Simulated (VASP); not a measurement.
**InP: single point with PBE**

InP:

```
CELL_PARAMETERS angstrom
0.15582 2.77016 2.77016
2.77016 0.15582 2.77016
2.92598 2.92598 0.00000
ATOMIC_POSITIONS crystal
In 0.00000 0.00000 0.00000
P 0.50000 0.50000 0.50000
```

This cell differs from its parent crystal: strain +0.1125 x Voigt [0, 0, 0, 0, 0, 1].

```json
{
 "Program": "VASP 6.6.1",
 "Task": "single point",
 "Functional": "PBE",
 "Potentials or basis": "VASP PAW PBE potentials, release 64 (In_d, P)",
 "Cutoff": "500 eV",
 "k mesh": "18 × 18 × 18",
 "Occupations": "gaussian, width 0.15 eV",
 "Spin": "no spin polarisation"
}
```

```json
{"Pressure": "0.2 GPa", "Band gap on the k mesh": "zero (bands 9 and 10 overlap by 3.02 eV)"}
```

Stress tensor (GPa, compression positive):
```
 0.47 -2.71  0.00
-2.71  0.47  0.00
 0.00  0.00 -0.37
```

Levels at points of the mesh, in eV from the Fermi level:
| k point | band 5 | band 6 | band 7 | band 8 | band 9 | band 10 | band 11 | band 12 | band 13 | band 14 |
| --- | --- | --- | --- | --- | --- | --- | --- | --- | --- | --- |
| (0.00, 0.00, 0.00) | -14.24 | -12.08 | -0.91 | -0.40 | 0.28 | 0.28 | 6.27 | 7.19 | 7.94 | 8.18 |
| (0.50, 0.00, 0.00) | -14.16 | -9.83 | -6.41 | -0.24 | -0.03 | 1.85 | 2.76 | 3.41 | 4.71 | 10.78 |
| (0.50, 0.50, 0.00) | -14.13 | -8.93 | -5.01 | -3.09 | -2.73 | -1.59 | 4.00 | 9.86 | 9.94 | 10.05 |
| (0.00, 0.00, 0.50) | -14.18 | -10.16 | -6.96 | 0.11 | 0.50 | 2.59 | 3.73 | 4.14 | 5.48 | 9.86 |
| (0.50, 0.00, 0.50) | -14.14 | -8.88 | -5.01 | -2.52 | -2.41 | -2.36 | 3.79 | 8.69 | 9.82 | 10.71 |

Wall time 11 min on 1 thread of Oxide Virtual Turin-like Processor, with other jobs on the host, peak memory 0.59 GiB.

Caveat: the cell differs from its parent crystal (strain +0.1125 x Voigt [0, 0, 0, 0, 0, 1]); spin-orbit coupling is left out, which moves the levels of the heavy elements.
